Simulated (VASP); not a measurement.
# Ir (P6_3/mmc) in VASP: further runs

Ir is run at these levels: PBE; tasks: single point.

Program: VASP 6.6.1. These are calculated values, not measurements. Logs are shortened: lines on timing, memory, paths and dates and some standing lists are left out, and cuts for length are marked.

### Step 1. The cell of the first run

It takes space group P6_3/mmc (No. 194, hexagonal). Conventional cell: a = 2.737 Å, b = 2.737 Å, c = 13.413 Å, α = 90.00°, β = 90.00°, γ = 120.00°. Ir (site symmetry -6m2) has 12 Ir at 2.74 to 2.75 Å within 3.6 Å. Ir (site symmetry 3m) has 12 Ir at 2.72 to 2.75 Å within 3.6 Å.

This isn't the form of Ir at room conditions, which is fcc.

### Step 2. Single point, PBE

The input, INCAR:

```
SYSTEM = Ir
ALGO = Normal
EDIFF = 1E-6
ENCUT = 400
GGA = PE
GGA_COMPAT = .False.
ISIF = 2
ISMEAR = 1
LASPH = .True.
LCHARG = .False.
LREAL = .False.
LWAVE = .False.
NBANDS = 36
NELM = 120
PREC = Accurate
SIGMA = 0.1
```

The input, KPOINTS:

```
k-points
0
Gamma
  21 21 6
  0 0 0
```

The input, POSCAR:

```
Ir
1.0
    2.7365936796      0.0000000000      0.0000000000
   -1.3682968398      2.3699596464      0.0000000000
    0.0000000000      0.0000000000     13.4132798112
Ir
6
Direct
    0.0000000000      0.0000000000      0.0000000000
    0.3333333333      0.6666666667      0.1676329368
    0.6666666667      0.3333333333      0.3323670632
    0.0000000000      0.0000000000      0.5000000000
    0.6666666667      0.3333333333      0.6676329368
    0.3333333333      0.6666666667      0.8323670632
```

Potentials or basis: VASP PAW PBE potentials, release 64 (Ir).

Command:

```bash
$ cat potpaw_PBE.64/Ir/POTCAR > POTCAR
$ mpirun -np 1 vasp_std > vasp.out
```

OUTCAR:

```text
SYSTEM = Ir
   EDIFF = 1E-6
   ENCUT = 400
   GGA = PE
   ISIF = 2
   ISMEAR = 1
   LASPH = .True.
   LREAL = .False.
   NELM = 120
   PREC = Accurate

 ion  position               nearest neighbor table
   1  0.000  0.000  0.000-   2 2.75   6 2.75   2 2.75   6 2.75   2 2.75   6 2.75
   2  0.333  0.667  0.168-   3 2.72   3 2.72   3 2.72   1 2.75   1 2.75   1 2.75
   3  0.667  0.333  0.332-   2 2.72   2 2.72   2 2.72   4 2.75   4 2.75   4 2.75
   4  0.000  0.000  0.500-   3 2.75   5 2.75   3 2.75   5 2.75   3 2.75   5 2.75
   5  0.667  0.333  0.668-   6 2.72   6 2.72   6 2.72   4 2.75   4 2.75   4 2.75
   6  0.333  0.667  0.832-   5 2.72   5 2.72   5 2.72   1 2.75   1 2.75   1 2.75

  LATTYP: Found a hexagonal cell.
 ALAT       =     2.7365936796
 C/A-ratio  =     4.9014509941

  Lattice vectors:

 A1 = (   2.7365936796,   0.0000000000,   0.0000000000)
 A2 = (  -1.3682968398,   2.3699596464,   0.0000000000)
 A3 = (   0.0000000000,   0.0000000000,  13.4132798112)

Analysis of symmetry for initial positions (statically):
=====================================================================
 Subroutine PRICEL returns:
 Original cell was already a primitive cell.

 Routine SETGRP: Setting up the symmetry group for a
 hexagonal supercell.

 Subroutine GETGRP returns: Found 24 space group operations
 (whereof 12 operations were pure point group operations)
 out of a pool of 24 trial point group operations.

The static configuration has the point symmetry D_3h.
 The point group associated with its full space group is D_6h.

Analysis of symmetry for dynamics (positions and initial velocities):
=====================================================================
 Subroutine PRICEL returns:
 Original cell was already a primitive cell.

 Routine SETGRP: Setting up the symmetry group for a
 hexagonal supercell.

 Subroutine GETGRP returns: Found 24 space group operations
 (whereof 12 operations were pure point group operations)
 out of a pool of 24 trial point group operations.

The dynamic configuration has the point symmetry D_3h.
 The point group associated with its full space group is D_6h.

 Subroutine INISYM returns: Found 24 space group operations
 (whereof 12 operations are pure point group operations),
 and found     1 'primitive' translations

----------------------------------------------------------------------------------------

                                     Primitive cell

  volume of cell :      86.9934

  direct lattice vectors                    reciprocal lattice vectors
     2.736593680  0.000000000  0.000000000     0.365417785  0.210974056  0.000000000
    -1.368296840  2.369959646  0.000000000     0.000000000  0.421948113  0.000000000
     0.000000000  0.000000000 13.413279811     0.000000000  0.000000000  0.074552981

  length of vectors
     2.736593680  2.736593680 13.413279811     0.421948113  0.421948113  0.074552981

  position of ions in fractional coordinates (direct lattice)
     0.000000000  0.000000000  0.000000000
     0.333333333  0.666666667  0.167632937
     0.666666667  0.333333333  0.332367063
     0.000000000  0.000000000  0.500000000
     0.666666667  0.333333333  0.667632937
     0.333333333  0.666666667  0.832367063

  ion indices of the primitive-cell ions
   primitive index   ion index
                 1           1
                 2           2
                 3           3
                 4           4
                 5           5
                 6           6

----------------------------------------------------------------------------------------

 KPOINTS: k-points

Automatic generation of k-mesh.
 Grid dimensions read from file:
 generate k-points for:   21   21    6

 Generating k-lattice:

  Cartesian coordinates                     Fractional coordinates (reciprocal lattice)
     0.017400847  0.010046384  0.000000000     0.047619048  0.000000000  0.000000000
     0.000000000  0.020092767  0.000000000     0.000000000  0.047619048  0.000000000
     0.000000000  0.000000000  0.012425497     0.000000000  0.000000000  0.166666667

  Length of vectors
     0.020092767  0.020092767  0.012425497

  Shift w.r.t. Gamma in fractional coordinates (k-lattice)
     0.000000000  0.000000000  0.000000000

 Subroutine IBZKPT returns following result:
 ===========================================

 Found    192 irreducible k-points:

 Following reciprocal coordinates:
            Coordinates               Weight
  0.000000  0.000000  0.000000      1.000000
  0.047619  0.000000  0.000000      6.000000
  0.095238  0.000000  0.000000      6.000000
  0.142857  0.000000  0.000000      6.000000
  0.190476  0.000000  0.000000      6.000000
  0.238095  0.000000  0.000000      6.000000
[... 16 lines left out ...]
  0.142857  0.095238  0.000000     12.000000
  0.190476  0.095238  0.000000     12.000000
 [... further k-points ...]
   k-points           NKPTS =    192   k-points in BZ     NKDIM =    192   number of bands    NBANDS=     36
   number of dos      NEDOS =    301   number of ions     NIONS =      6
   total plane-waves  NPLWV =  29160
   dimension x,y,z NGX =    18 NGY =   18 NGZ =   90
   dimension x,y,z NGXF=    36 NGYF=   36 NGZF=  180
   ions per type =               6
   NGX,Y,Z   is equivalent  to a cutoff of  10.93, 10.93, 11.15 a.u.
   NGXF,Y,Z  is equivalent  to a cutoff of  21.87, 21.87, 22.31 a.u.
 SYSTEM =  Ir
   PREC   = accura    normal or accurate (medium, high low for compatibility)
   ISTART =      0    job   : 0-new  1-cont  2-samecut
   ICHARG =      2    charge: 1-file 2-atom 10-const
   ISPIN  =      1    spin polarized calculation?
   LNONCOLLINEAR =      F non collinear calculations
   LSORBIT =      F    spin-orbit coupling
   LASPH  =      T    aspherical Exc in radial PAW
   ENCUT  =  400.0 eV  29.40 Ry    5.42 a.u.   4.46  4.46 21.87*2*pi/ulx,y,z
   NELM   =    120;   NELMIN=  2; NELMDL= -5     # of ELM steps
   EDIFF  = 0.1E-05   stopping-criterion for ELM
   LREAL  =      F    real-space projection
   EDIFFG = 0.1E-04   stopping-criterion for IOM
   NSW    =      0    number of steps for IOM
   IBRION =     -1    ionic relax: 0-MD 1-quasi-New 2-CG
   NFREE  =      0    steps in history (QN), initial steepest desc. (CG)
   ISIF   =      2    stress and relaxation
   ISYM   =      2    0-nonsym 1-usesym 2-fastsym
   POTIM  = 0.5000    time-step for ionic-motion
   TEBEG  =    0.0;   TEEND  =   0.0 temperature during run
   PSTRESS=    0.0 pullay stress
   NELECT =      54.0000    total number of electrons
   NUPDOWN=      -1.0000    fix difference up-down
   EMIN   =  10.00;   EMAX   =-10.00  energy-range for DOS
   EFERMI =   0.00;   METHOD = LEGACY
   ISMEAR =     1;   SIGMA  =   0.10  broadening in eV -4-tet -1-fermi 0-gaus
   EFERMI_NEDOS =   21; number of points for ismear=-14 and -15
   IALGO  =     38    algorithm
   IMIX   =      4    mixing-type and parameters
     AMIX     =   0.40;   BMIX     =  1.00
     AMIX_MAG =   1.60;   BMIX_MAG =  1.00
  volume/ion in A,a.u.               =      14.50        97.84
  Fermi-wavevector in a.u.,A,eV,Ry     =   1.396510  2.639021 26.534622  1.950240
  Thomas-Fermi vector in A             =   2.519857
   LORBIT       =      0    0 simple, 1 ext, 2 COOP (PROOUT), +10 PAW based schemes
   GGA     = PE    functional components
   LHFCALC =     F    Hartree Fock is set to
   AEXX    =    0.0000 exact exchange contribution
   IVDW    =     0    specifies the selected vdW correction
   LEPSILON=     F    determine dielectric tensor
   LRPA    =     F    only Hartree local field effects (RPA)
 non-spin polarized calculation
 Methfessel and Paxton  Order N= 1 SIGMA  =   0.10
  energy-cutoff  :      400.00
  volume of cell :       86.99
 maximum number of plane-waves:      1628
 NGX is ok and might be reduce to    18
   NGX =  9   NGY =  9   NGZ = 43

 number of electron      54.0000007 magnetization

 Free energy of the ion-electron system (eV)
  ---------------------------------------------------
  ext. energy  EPLUGINS =         0.00000000
  ---------------------------------------------------
  free energy    TOTEN  =       -52.96383465 eV

  energy without entropy =      -52.96362968  energy(sigma->0) =      -52.96376633

 E-fermi :  10.0011     XC(G=0): -13.8427

 val. band max:        9.9984338467   @ k =   0.1429   0.1429   0.1667
 cond. band min:      10.0029869713   @ k =   0.4286   0.1429   0.3333
 fundamental gap:      0.0045531246
 Fermi energy:        10.0010845084

 k-point     1 :       0.0000    0.0000    0.0000
  band No.  band energies     occupation
      1      -0.8719      2.00000
      2       0.2110      2.00000
      3       0.2839      2.00000
      4       1.9744      2.00000
      5       1.9877      2.00000
      6       2.1366      2.00000
[... 28 lines left out ...]
     35      10.7175     -0.00000
     36      10.7175     -0.00000

 k-point     2 :       0.0476    0.0000    0.0000
  band No.  band energies     occupation
      1      -0.7841      2.00000
      2       0.2937      2.00000
      3       0.3664      2.00000
      4       2.0616      2.00000
      5       2.0741      2.00000
      6       2.2180      2.00000
[... 28 lines left out ...]
     35      10.7315     -0.00000
     36      11.2645     -0.00000

 k-point     3 :       0.0952    0.0000    0.0000
  band No.  band energies     occupation
      1      -0.5256      2.00000
      2       0.5342      2.00000
      3       0.6061      2.00000
      4       2.3135      2.00000
      5       2.3227      2.00000
      6       2.4531      2.00000
[... 28 lines left out ...]
     35      10.7698     -0.00000
     36      12.2484      0.00000
[... 742 lines left out ...]
 k-point    23 :       0.1429    0.0952    0.0000
  band No.  band energies     occupation
      1       0.6603      2.00000
      2       1.5627      2.00000
      3       1.6278      2.00000
      4       3.3102      2.00000
      5       3.3539      2.00000
      6       3.4435      2.00000
[... 28 lines left out ...]
     35      11.8273     -0.00000
     36      14.8912      0.00000

 k-point    24 :       0.1905    0.0952    0.0000
  band No.  band energies     occupation
      1       1.2708      2.00000
      2       2.0157      2.00000
      3       2.0777      2.00000
      4       3.5219      2.00000
      5       3.6554      2.00000
      6       3.8846      2.00000
[... 28 lines left out ...]
     35      12.2918      0.00000
     36      15.9261      0.00000

 [... further k-points ...]

------------------------ aborting loop because EDIFF is reached ----------------------------------------

  FORCE on cell =-STRESS in cart. coord.  units (eV):
  Direction    XX          YY          ZZ          XY          YZ          ZX
  --------------------------------------------------------------------------------------
  -------------------------------------------------------------------------------------
  Total        0.5485724      0.5485724      0.4332211     -0.0000000      0.0000000     -0.0000000
  in kB       10.1031837     10.1031837      7.9787333     -0.0000000      0.0000000     -0.0000000
  external PRESSURE =       9.3950336 kB  Pullay stress =       0.0000000 kB

 VOLUME and BASIS-vectors are now :
 -----------------------------------------------------------------------------
  energy-cutoff  :      400.00
  volume of cell :       86.99
      direct lattice vectors                 reciprocal lattice vectors
     2.736593680  0.000000000  0.000000000     0.365417785  0.210974056  0.000000000
    -1.368296840  2.369959646  0.000000000     0.000000000  0.421948113  0.000000000
     0.000000000  0.000000000 13.413279811     0.000000000  0.000000000  0.074552981

 POSITION                                       TOTAL-FORCE (eV/Angst)
 -----------------------------------------------------------------------------------
      0.00000      0.00000      0.00000         0.000000      0.000000      0.000000
     -0.00000      1.57997      2.24851        -0.000000     -0.000000     -0.009506
      1.36830      0.78999      4.45813        -0.000000      0.000000      0.009506
      0.00000      0.00000      6.70664        -0.000000      0.000000      0.000000
      1.36830      0.78999      8.95515        -0.000000      0.000000     -0.009506
     -0.00000      1.57997     11.16477         0.000000     -0.000000      0.009506
 -----------------------------------------------------------------------------------
    total drift:                                0.000000      0.000000      0.000000

  FREE ENERGIE OF THE ION-ELECTRON SYSTEM (eV)
  ---------------------------------------------------
  free  energy   TOTEN  =       -52.9638346472 eV

  energy  without entropy=      -52.9636296836  energy(sigma->0) =      -52.96376633
```

Run time: 4 min. Hardware: 1 thread of Oxide Virtual Turin-like, shared host; peak memory 0.36 GiB.

What came out:

| Quantity | Value |
| --- | --- |
| Free energy | -52.9638 eV |
| Pressure | 0.9 GPa |
| Largest force | 0.010 eV/Å |
| Band gap on the k mesh | zero (bands 27 and 28 overlap by 2.75 eV) |

Forces in eV/Å, atoms in the order of the input:
```
Ir   0.000  0.000  0.000
Ir   0.000  0.000 -0.010
Ir   0.000  0.000  0.010
Ir   0.000  0.000  0.000
Ir   0.000  0.000 -0.010
Ir   0.000  0.000  0.010
```

Levels at points of the mesh, in eV from the Fermi level:
```
           k point  band 22  band 23  band 24  band 25  band 26  band 27  band 28  band 29  band 30  band 31
(0.00, 0.00, 0.00)    -3.20    -3.20    -1.50    -1.50    -1.48    -1.48    -0.98    -0.98    -0.72    -0.30
(0.00, 0.00, 0.50)    -3.35    -1.74    -1.74    -1.45    -1.45    -1.45    -1.45    -0.77    -0.77    -0.77
```

Caveat: spin-orbit coupling is left out, which moves the levels of the heavy elements.

### Step 3. Single point, PBE

The input, INCAR:

```
  PREC = Accurate
  ENCUT = 400
  EDIFF = 1E-6
  ISMEAR = 1
  SIGMA = 0.1
  LREAL = False
  LASPH = True
  NELM = 120
  ALGO = Normal
  ISIF = 2
  LWAVE = False
  LCHARG = False
  GGA = PE
  NBANDS = 36
  GGA_COMPAT = False
```

The input, KPOINTS:

```
Automatic mesh
0
Gamma
  21 21 6
```

The input, POSCAR:

```
Ir
1.0
    2.7365937106      0.0000000000      0.0000000000
   -1.3682968553      2.3699596196      0.0000000000
    0.0000000000      0.0000000000     13.4065151111
Ir
6
Direct
    0.0000000000      0.0000000000      0.0000000000
    0.3333330000      0.6666670000      0.1666667169
    0.6666670000      0.3333330000      0.3333333585
    0.0000000000      0.0000000000      0.5000000754
    0.6666670000      0.3333330000      0.6666667169
    0.3333330000      0.6666670000      0.8333334338
```

Potentials or basis: VASP PAW PBE potentials, release 64 (Ir).

Command:

```bash
$ cat potpaw_PBE.64/Ir/POTCAR > POTCAR
$ mpirun -np 1 vasp_std > vasp.out
```

Run time: 5.9 min. Hardware: 1 thread of Oxide Virtual Turin-like, shared host; peak memory 0.36 GiB.

The run converged. Its results:

```
Free energy            : -52.9560 eV
Pressure               : 1.1 GPa
Largest force          : 0.300 eV/Å
Band gap on the k mesh : zero (bands 27 and 28 overlap by 2.76 eV)
```

Forces in eV/Å, atoms in the order of the input:
```
Ir   0.000  0.000  0.000
Ir   0.000  0.000  0.300
Ir   0.000  0.000 -0.300
Ir   0.000  0.000  0.000
Ir   0.000  0.000  0.300
Ir   0.000  0.000 -0.300
```

Stress tensor (GPa, compression positive):
```
1.16 0.00 0.00
0.00 1.16 0.00
0.00 0.00 0.91
```

Levels at points of the mesh, in eV from the Fermi level:
```csv
k point,band 24,band 25,band 26,band 27,band 28,band 29
"(0.00, 0.00, 0.00)",-1.53,-1.53,-1.51,-1.51,-0.94,-0.94
"(0.00, 0.00, 0.50)",-1.75,-1.48,-1.48,-1.48,-1.48,-0.75
```

Caveat: spin-orbit coupling is left out, which moves the levels of the heavy elements.
